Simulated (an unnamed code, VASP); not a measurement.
TiTe in VASP and in the unnamed code

```
Ti Te
1.0
     3.63109    0.00000    0.00000
     0.00000    3.63109    0.00000
     0.00000    0.00000    3.63109
Ti Te
1 1
Direct
  0.00000 0.00000 0.00000
  0.50000 0.50000 0.50000
```

Alike in both runs: task electric field gradients; functional PBE; k mesh 7 × 7 × 7; occupations fermi-dirac, width 0.05 eV; no spin polarisation.

|  | VASP | unnamed code |
| --- | --- | --- |
| version | VASP 6.6.1 | unnamed code |
| potentials or method | VASP PAW PBE potentials, release 64 (Ti_sv, Te), cutoff 400 eV | all-electron PAW datasets made for the crystal |

|  | VASP | unnamed code | unnamed code less VASP |
| --- | --- | --- | --- |
| gap on the k mesh at the Fermi level (eV) | none | none | - |
| pressure (GPa) | -11.2 | -11.1 | +0.11 |

A gap of «none» marks a metal or a gap that the smearing closes. The unnamed code ran all-electron here, and VASP with PAW potentials.

Neither program's run includes spin-orbit coupling.

Time and hardware:

|  | VASP | unnamed code |
| --- | --- | --- |
| wall time | not given | 4.6 s |
| run on | 1 core | 1 thread |
| processor | Intel Xeon Platinum 8488C (Sapphire Rapids) | Arm Neoverse V2 |
| launch command | `mpirun -np 1 vasp_std > vasp.out` | `dft run input.yaml --threads 1 --pin off --max-ram 3072MiB --backend cpu --events-out ev --progress --plain --runs-dir out` |

Each time is that of a single run on a shared host, so it is rough. A time includes anything else that the run computed. The unnamed code was a development build. These times show the scale of the cost.
